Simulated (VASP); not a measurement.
# WS2 in VASP: relaxation of the atoms with PBEsol

Aim: the relaxation of the atoms of WS2 with PBEsol.

Everything below comes from runs of VASP 6.6.1. Logs are shortened: lines on timing, memory, paths and dates and some standing lists are left out, and cuts for length are marked.

## 1. The cell of the first run

The cell holds a slab with vacuum, 12 atoms: a = 3.146 Å, b = 3.146 Å, c = 37.173 Å, α = 90.00°, β = 90.00°, γ = 120.00°.

## 2. Relaxation of the atoms, PBEsol

INCAR reads:

```
SYSTEM = WS2
ALGO = Normal
DIPOL = 0.5 0.5 0.500
EDIFF = 1E-6
EDIFFG = -0.02
ENCUT = 520
GGA = PS
IBRION = 2
IDIPOL = 3
ISIF = 2
ISMEAR = 0
KPAR = 4
LASPH = .TRUE.
LCHARG = .FALSE.
LDIPOL = .TRUE.
LREAL = .FALSE.
LWAVE = .FALSE.
NELM = 80
NSW = 80
PREC = Accurate
SIGMA = 0.05
```

KPOINTS reads:

```
k-points
0
G
  9 9 1
  0 0 0
```

POSCAR reads:

```
WS2
1.0
    3.1461313888      0.0000000000      0.0000000000
   -1.5730656944      2.7246297063      0.0000000000
    0.0000000000      0.0000000000     37.1727317883
S W
8 4
Direct
    0.6666666667      0.3333333333      0.2017607972
    0.6666666667      0.3333333333      0.2861004123
    0.3333333333      0.6666666667      0.3724737274
    0.3333333333      0.6666666667      0.4568133425
    0.6666666667      0.3333333333      0.5431866575
    0.6666666667      0.3333333333      0.6275262726
    0.3333333333      0.6666666667      0.7138995877
    0.3333333333      0.6666666667      0.7982392028
    0.3333333333      0.6666666667      0.2439306048
    0.6666666667      0.3333333333      0.4146435349
    0.3333333333      0.6666666667      0.5853564651
    0.6666666667      0.3333333333      0.7560693952
```

Potentials or basis: VASP PAW PBE potentials, release 64 (S, W_sv).

Started as:

```bash
> cat potpaw_PBE.64/S/POTCAR potpaw_PBE.64/W_sv/POTCAR > POTCAR
> mpirun -np 4 vasp_std > vasp.out
```

OUTCAR:

```text
SYSTEM = WS2
   EDIFF = 1E-6
   EDIFFG = -0.02
   ENCUT = 520
   GGA = PS
   IBRION = 2
   ISIF = 2
   ISMEAR = 0
   LASPH = .TRUE.
   LREAL = .FALSE.
   NELM = 80
   NSW = 80
   PREC = Accurate

 ion  position               nearest neighbor table
   1  0.667  0.333  0.202-   9 2.40   9 2.40   9 2.40
   2  0.667  0.333  0.286-   9 2.40   9 2.40   9 2.40
   3  0.333  0.667  0.372-  10 2.40  10 2.40  10 2.40
   4  0.333  0.667  0.457-  10 2.40  10 2.40  10 2.40
   5  0.667  0.333  0.543-  11 2.40  11 2.40  11 2.40
   6  0.667  0.333  0.628-  11 2.40  11 2.40  11 2.40
   7  0.333  0.667  0.714-  12 2.40  12 2.40  12 2.40
   8  0.333  0.667  0.798-  12 2.40  12 2.40  12 2.40
   9  0.333  0.667  0.244-   2 2.40   2 2.40   2 2.40   1 2.40   1 2.40   1 2.40
  10  0.667  0.333  0.415-   3 2.40   3 2.40   3 2.40   4 2.40   4 2.40   4 2.40
  11  0.333  0.667  0.585-   6 2.40   6 2.40   6 2.40   5 2.40   5 2.40   5 2.40
  12  0.667  0.333  0.756-   7 2.40   7 2.40   7 2.40   8 2.40   8 2.40   8 2.40

  LATTYP: Found a hexagonal cell.
 ALAT       =     3.1461313888
 C/A-ratio  =    11.8153780610

  Lattice vectors:

 A1 = (   3.1461313888,   0.0000000000,   0.0000000000)
 A2 = (  -1.5730656944,   2.7246297063,   0.0000000000)
 A3 = (   0.0000000000,   0.0000000000,  37.1727317883)

Analysis of symmetry for initial positions (statically):
=====================================================================
 Subroutine PRICEL returns:
 Original cell was already a primitive cell.

 Routine SETGRP: Setting up the symmetry group for a
 hexagonal supercell.

 Subroutine GETGRP returns: Found 12 space group operations
 (whereof 12 operations were pure point group operations)
 out of a pool of 24 trial point group operations.

The static configuration has the point symmetry D_3d.

Analysis of symmetry for dynamics (positions and initial velocities):
=====================================================================
 Subroutine PRICEL returns:
 Original cell was already a primitive cell.

 Routine SETGRP: Setting up the symmetry group for a
 hexagonal supercell.

 Subroutine GETGRP returns: Found 12 space group operations
 (whereof 12 operations were pure point group operations)
 out of a pool of 24 trial point group operations.

The dynamic configuration has the point symmetry D_3d.

 Subroutine INISYM returns: Found 12 space group operations
 (whereof 12 operations are pure point group operations),
 and found     1 'primitive' translations

----------------------------------------------------------------------------------------

                                     Primitive cell

  volume of cell :     318.6463

  direct lattice vectors                    reciprocal lattice vectors
     3.146131389  0.000000000  0.000000000     0.317850680  0.183511175  0.000000000
    -1.573065694  2.724629706  0.000000000     0.000000000  0.367022351  0.000000000
     0.000000000  0.000000000 37.172731788     0.000000000  0.000000000  0.026901440

  length of vectors
     3.146131389  3.146131389 37.172731788     0.367022351  0.367022351  0.026901440

  position of ions in fractional coordinates (direct lattice)
     0.666666667  0.333333333  0.201760797
     0.666666667  0.333333333  0.286100412
     0.333333333  0.666666667  0.372473727
     0.333333333  0.666666667  0.456813342
     0.666666667  0.333333333  0.543186658
     0.666666667  0.333333333  0.627526273
     0.333333333  0.666666667  0.713899588
     0.333333333  0.666666667  0.798239203
     0.333333333  0.666666667  0.243930605
     0.666666667  0.333333333  0.414643535
     0.333333333  0.666666667  0.585356465
     0.666666667  0.333333333  0.756069395

  ion indices of the primitive-cell ions
   primitive index   ion index
                 1           1
                 2           2
                 3           3
                 4           4
                 5           5
                 6           6
                 7           7
                 8           8
                 9           9
                10          10
                11          11
                12          12

----------------------------------------------------------------------------------------

 KPOINTS: k-points

Automatic generation of k-mesh.
 Grid dimensions read from file:
 generate k-points for:    9    9    1

 Generating k-lattice:

  Cartesian coordinates                     Fractional coordinates (reciprocal lattice)
     0.035316742  0.020390131  0.000000000     0.111111111  0.000000000  0.000000000
     0.000000000  0.040780261  0.000000000     0.000000000  0.111111111  0.000000000
     0.000000000  0.000000000  0.026901440     0.000000000  0.000000000  1.000000000

  Length of vectors
     0.040780261  0.040780261  0.026901440

  Shift w.r.t. Gamma in fractional coordinates (k-lattice)
     0.000000000  0.000000000  0.000000000

 Subroutine IBZKPT returns following result:
 ===========================================

 Found     12 irreducible k-points:

 Following reciprocal coordinates:
            Coordinates               Weight
  0.000000  0.000000  0.000000      1.000000
  0.111111 -0.000000  0.000000      6.000000
  0.222222 -0.000000  0.000000      6.000000
  0.333333 -0.000000  0.000000      6.000000
  0.444444 -0.000000  0.000000      6.000000
  0.111111  0.111111  0.000000      6.000000
  0.222222  0.111111  0.000000     12.000000
  0.333333  0.111111  0.000000     12.000000
  0.444444  0.111111  0.000000      6.000000
  0.222222  0.222222  0.000000      6.000000
  0.333333  0.222222  0.000000     12.000000
  0.333333  0.333333  0.000000      2.000000
   k-points           NKPTS =     12   k-points in BZ     NKDIM =     12   number of bands    NBANDS=     62
   number of dos      NEDOS =    301   number of ions     NIONS =     12
   total plane-waves  NPLWV = 161280
   dimension x,y,z NGX =    24 NGY =   24 NGZ =  280
   dimension x,y,z NGXF=    48 NGYF=   48 NGZF=  560
   ions per type =               8   4
   NGX,Y,Z   is equivalent  to a cutoff of  12.68, 12.68, 12.52 a.u.
   NGXF,Y,Z  is equivalent  to a cutoff of  25.36, 25.36, 25.04 a.u.
 SYSTEM =  WS2
   PREC   = accura    normal or accurate (medium, high low for compatibility)
   ISTART =      0    job   : 0-new  1-cont  2-samecut
   ICHARG =      2    charge: 1-file 2-atom 10-const
   ISPIN  =      1    spin polarized calculation?
   LNONCOLLINEAR =      F non collinear calculations
   LSORBIT =      F    spin-orbit coupling
   LASPH  =      T    aspherical Exc in radial PAW
   ENCUT  =  520.0 eV  38.22 Ry    6.18 a.u.   5.85  5.85 69.12*2*pi/ulx,y,z
   NELM   =     80;   NELMIN=  2; NELMDL= -5     # of ELM steps
   EDIFF  = 0.1E-05   stopping-criterion for ELM
   LREAL  =      F    real-space projection
   EDIFFG = -.2E-01   stopping-criterion for IOM
   NSW    =     80    number of steps for IOM
   IBRION =      2    ionic relax: 0-MD 1-quasi-New 2-CG
   NFREE  =      1    steps in history (QN), initial steepest desc. (CG)
   ISIF   =      2    stress and relaxation
   ISYM   =      2    0-nonsym 1-usesym 2-fastsym
   POTIM  = 0.5000    time-step for ionic-motion
   TEBEG  =    0.0;   TEEND  =   0.0 temperature during run
   PSTRESS=    0.0 pullay stress
   NELECT =     104.0000    total number of electrons
   NUPDOWN=      -1.0000    fix difference up-down
   EMIN   =  10.00;   EMAX   =-10.00  energy-range for DOS
   EFERMI =   0.00;   METHOD = LEGACY
   ISMEAR =     0;   SIGMA  =   0.05  broadening in eV -4-tet -1-fermi 0-gaus
   EFERMI_NEDOS =   21; number of points for ismear=-14 and -15
   IALGO  =     38    algorithm
   IMIX   =      4    mixing-type and parameters
     AMIX     =   0.40;   BMIX     =  1.00
     AMIX_MAG =   1.60;   BMIX_MAG =  1.00
  volume/ion in A,a.u.               =      26.55       179.19
  Fermi-wavevector in a.u.,A,eV,Ry     =   1.127153  2.130011 17.285857  1.270475
  Thomas-Fermi vector in A             =   2.263838
   LORBIT       =      0    0 simple, 1 ext, 2 COOP (PROOUT), +10 PAW based schemes
   GGA     = PS    functional components
   LHFCALC =     F    Hartree Fock is set to
   AEXX    =    0.0000 exact exchange contribution
   IVDW    =     0    specifies the selected vdW correction
   LEPSILON=     F    determine dielectric tensor
   LRPA    =     F    only Hartree local field effects (RPA)
 conjugate gradient relaxation of ions
 non-spin polarized calculation
 Gauss-broadening in eV      SIGMA  =   0.05
  energy-cutoff  :      520.00
  volume of cell :      318.65
 maximum number of plane-waves:      8622
 NGX is ok and might be reduce to    24
   NGX = 11   NGY = 11   NGZ =139

--------------------------------------- Ionic step        1  -------------------------------------------

 number of electron     103.9999988 magnetization

 dipolmoment           0.000000      0.000000     -0.000000 electrons x Angstroem

 Free energy of the ion-electron system (eV)
  ---------------------------------------------------
  ext. energy  EPLUGINS =         0.00000000
  ---------------------------------------------------
  free energy    TOTEN  =      -101.07575465 eV

  energy without entropy =     -101.07575465  energy(sigma->0) =     -101.07575465

------------------------ aborting loop because EDIFF is reached ----------------------------------------

  FORCE on cell =-STRESS in cart. coord.  units (eV):
  Direction    XX          YY          ZZ          XY          YZ          ZX
  --------------------------------------------------------------------------------------
  -------------------------------------------------------------------------------------
  Total        0.1163827      0.1163827      0.1331950      0.0000000     -0.0000000     -0.0000000
  in kB        0.5851808      0.5851808      0.6697146      0.0000000     -0.0000000     -0.0000000
  external PRESSURE =       0.6133587 kB  Pullay stress =       0.0000000 kB
[... 79 lines left out ...]
--------------------------------------- Ionic step        3  -------------------------------------------

 number of electron     103.9999988 magnetization

 dipolmoment           0.000000      0.000000      0.000000 electrons x Angstroem

 Free energy of the ion-electron system (eV)
  ---------------------------------------------------
  ext. energy  EPLUGINS =         0.00000000
  ---------------------------------------------------
  free energy    TOTEN  =      -101.07581762 eV

  energy without entropy =     -101.07581762  energy(sigma->0) =     -101.07581762

 E-fermi :   3.2687     XC(G=0):  -7.7033

 val. band max:        3.0448240511   @ k =   0.0000   0.0000   0.0000
 cond. band min:       4.3998362826   @ k =   0.2222   0.1111   0.0000
 fundamental gap:      1.3550122315
 Fermi energy:         3.2686809248

 k-point     1 :       0.0000    0.0000    0.0000
  band No.  band energies     occupation
      1     -71.3069      2.00000
      2     -71.3069      2.00000
      3     -71.3050      2.00000
      4     -71.3050      2.00000
      5     -35.5848      2.00000
      6     -35.5848      2.00000
[... 769 lines left out ...]
     61       6.6688      0.00000
     62       6.6850      0.00000

------------------------ aborting loop because EDIFF is reached ----------------------------------------

 vacuum level on the upper side and lower side of the slab       (xc-potential included)        -0.053        -0.053

  FORCE on cell =-STRESS in cart. coord.  units (eV):
  Direction    XX          YY          ZZ          XY          YZ          ZX
  --------------------------------------------------------------------------------------
  -------------------------------------------------------------------------------------
  Total        0.0637209      0.0637209     -0.0204208      0.0000000      0.0000000     -0.0000000
  in kB        0.3203933      0.3203933     -0.1026775      0.0000000      0.0000000     -0.0000000
  external PRESSURE =       0.1793697 kB  Pullay stress =       0.0000000 kB
[... 27 lines left out ...]
  FREE ENERGIE OF THE ION-ELECTRON SYSTEM (eV)
  ---------------------------------------------------
  free  energy   TOTEN  =      -101.0758176170 eV

  energy  without entropy=     -101.0758176170  energy(sigma->0) =     -101.07581762

 reached required accuracy - stopping structural energy minimisation

 vacuum level on the upper side and lower side of the slab         8.239         8.239
```

Wall time 5.5 min (4 MPI ranks of Intel Xeon Platinum 8375C at 2.90GHz (Ice Lake), shared host); peak memory 0.53 GiB.

What came out:

```yaml
Free_energy: -101.0758 eV
Energy_gained_by_relaxing: 0.0 meV/atom
Ionic_steps: 3
Largest_force_after_relaxing: 0.014 eV/Å
Band_gap_on_the_k_mesh: 1.35 eV (least direct gap 1.88 eV)
```

Forces on the atoms (eV/Å):
```
S    0.000  0.000 -0.012
S    0.000  0.000 -0.004
S    0.000  0.000 -0.007
S    0.000  0.000  0.007
S    0.000  0.000 -0.007
S    0.000  0.000  0.007
S    0.000  0.000  0.004
S    0.000  0.000  0.012
W    0.000  0.000  0.014
W    0.000  0.000  0.000
W    0.000  0.000  0.000
W    0.000  0.000 -0.014
```

Final structure:
```cif
data_structure
_symmetry_space_group_name_H-M 'P 1'
_symmetry_Int_Tables_number 1
_cell_length_a 3.1461
_cell_length_b 3.1461
_cell_length_c 37.1727
_cell_angle_alpha 90.000
_cell_angle_beta 90.000
_cell_angle_gamma 120.000
_cell_volume 318.65
loop_
_atom_site_label
_atom_site_type_symbol
_atom_site_fract_x
_atom_site_fract_y
_atom_site_fract_z
_atom_site_occupancy
S1 S 0.66667 0.33333 0.20176 1
S2 S 0.66667 0.33333 0.28612 1
S3 S 0.33333 0.66667 0.37245 1
S4 S 0.33333 0.66667 0.45683 1
S5 S 0.66667 0.33333 0.54317 1
S6 S 0.66667 0.33333 0.62755 1
S7 S 0.33333 0.66667 0.71388 1
S8 S 0.33333 0.66667 0.79824 1
W1 W 0.33333 0.66667 0.24391 1
W2 W 0.66667 0.33333 0.41464 1
W3 W 0.33333 0.66667 0.58536 1
W4 W 0.66667 0.33333 0.75609 1
```

Caveat: the PAW data sets were made with another functional, which shifts forces and pressure a little; spin-orbit coupling is left out, which moves the levels of the heavy elements.
